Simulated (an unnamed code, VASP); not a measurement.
# TiH: VASP beside the unnamed code

```
CELL_PARAMETERS angstrom
2.91592 0.00000 0.00000
0.00000 2.91592 0.00000
0.00000 0.00000 4.55951
ATOMIC_POSITIONS crystal
Ti 0.00000 0.50000 0.00000
Ti 0.50000 0.00000 0.50000
H 0.00000 0.00000 0.75000
H 0.00000 0.00000 0.25000
```

Alike in both runs: task relaxation of cell and atoms; functional PBEsol; k mesh 14 × 14 × 10; occupations gaussian, width 0.1 eV; no spin polarisation.

|  | VASP | unnamed code |
| --- | --- | --- |
| version | VASP 6.6.1 | unnamed code |
| potentials or method | VASP PAW PBE potentials, release 64 (Ti_sv, H), cutoff 600 eV | scalar-relativistic, plane waves, PAW |
| valence electrons in the cell | 26 | 26 |

|  | VASP | unnamed code | unnamed code less VASP |
| --- | --- | --- | --- |
| gap on the k mesh at the Fermi level, each at its own relaxed structure (eV) | none | none | - |
| relaxed volume (Å³/atom) | 9.68 | 9.67 | -0.001 |
| relaxed cell length with the largest relative difference (Å) | 4.559 | 4.563 | +0.0041 |

VASP's potentials were made for PBE, not for PBEsol. A gap of «none» marks a metal or a gap that the smearing closes.

Cost of the runs:

|  | VASP | unnamed code |
| --- | --- | --- |
| wall time | not given | 32 s |
| run on | 1 core | 1 thread |
| processor | virtual AMD Turin | Arm Neoverse V2 |
| launch command | `mpirun -np 1 vasp_std > vasp.out` | `dft run input.yaml --threads 1 --pin off --max-ram 2560MiB --backend cpu --events-out ev --progress --plain --runs-dir out` |

Each run was timed once on a shared host, so it is rough. The unnamed code's time covers its whole relaxation, of 4 steps. The unnamed code was a development build. These times show the scale of the cost.
